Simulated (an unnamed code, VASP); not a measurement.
## Sn in VASP and in the unnamed code

POSCAR

```
Sn
1.0
    0.0000000000      3.2900657995      3.1584631675
    3.2900657995      0.0000000000      3.1584631675
    3.2900657995      3.2900657995      0.0000000000
Sn
2
Direct
    0.5000000000      0.5000000000      0.5000000000
    0.7500000000      0.7500000000      0.7500000000
```

Contents of INCAR.step1:

```
PREC     = Accurate       # precision mode
ENCUT    = 520            # plane-wave cutoff, eV
ISMEAR   = 0              # smearing method
SIGMA    = 0.15           # smearing width, eV
LREAL    = F              # projectors in reciprocal space
LASPH    = T              # aspherical terms in the spheres
NELM     = 80             # most SCF steps
NBANDS   = 21             # bands
GGA      = PE             # functional
ALGO     = Normal         # electronic algorithm
EDIFF    = 1E-4           # SCF threshold, eV
LWAVE    = T              # write WAVECAR
LCHARG   = F              # write CHGCAR
```

The input INCAR.step2:

```
PREC     = Accurate       # precision mode
ENCUT    = 520            # plane-wave cutoff, eV
EDIFF    = 1E-6           # SCF threshold, eV
ISMEAR   = 0              # smearing method
SIGMA    = 0.15           # smearing width, eV
LREAL    = F              # projectors in reciprocal space
LASPH    = T              # aspherical terms in the spheres
NELM     = 80             # most SCF steps
ALGO     = Normal         # electronic algorithm
ISIF     = 2              # what is computed and relaxed
LWAVE    = F              # write WAVECAR
LCHARG   = F              # write CHGCAR
METAGGA  = R2SCAN         # meta-GGA
LMIXTAU  = T            
NBANDS   = 21             # bands
ISTART   = 1
```

KPOINTS

```
regular mesh
0
Gamma
  14 14 14
```

Input for the unnamed code:

```yaml
crystal:
  lattice:
    - [0.0, 3.2900657995, 3.1584631675]
    - [3.2900657995, 0.0, 3.1584631675]
    - [3.2900657995, 3.2900657995, 0.0]
  atoms:
    - { symbol: Sn, position: [0.5, 0.5, 0.5] }
    - { symbol: Sn, position: [0.75, 0.75, 0.75] }
basis:
  ecutwfc: 500
kpoints:
  mp_grid: { grid: [14, 14, 14] }
hamiltonian:
  xc: r2scan
scf:
  occupations: { method: gaussian, width: 0.15 }
output:
  forces: true
  stress: true
  eigenvalues: true
```

Alike in both runs: task single point; functional r2SCAN; k mesh 14 × 14 × 14; occupations gaussian, width 0.15 eV; no spin polarisation.

```csv
,VASP,unnamed code
version,VASP 6.6.1,unnamed code
potentials or method,"VASP PAW PBE potentials, release 64 (Sn_d)","scalar-relativistic, plane waves, PAW"
plane-wave cutoff (eV),520,500
valence electrons in the cell,28,28
```

```csv
,VASP,unnamed code,unnamed code less VASP
gap on the k mesh at the Fermi level (eV),0.14,0.14,+0.001
least direct gap on the mesh (eV),0.28,0.28,+0.001
pressure (GPa),1.6,1.6,+0.04
"traceless stress, the component that is largest in VASP (GPa)",0.90,0.91,+0.002
```

VASP's potentials were made for PBE, not for r2SCAN.

Cost of the runs:

|  | VASP | unnamed code |
| --- | --- | --- |
| wall time | not given | 54 s |
| run on | 1 core | 1 thread |
| processor | virtual AMD Turin | Intel Xeon at 2.5 GHz (Skylake/Cascade Lake) |
| launch command | `mpirun -np 1 vasp_std > vasp.out` | `dft run input.yaml --threads 1 --pin off --max-ram 2560MiB --backend cpu --events-out ev --progress --plain --runs-dir out` |

Each time is that of a single run on a host shared with other jobs, which can slow it. A time includes anything else that the run computed. The unnamed code was a development build. These times show the scale of the cost.
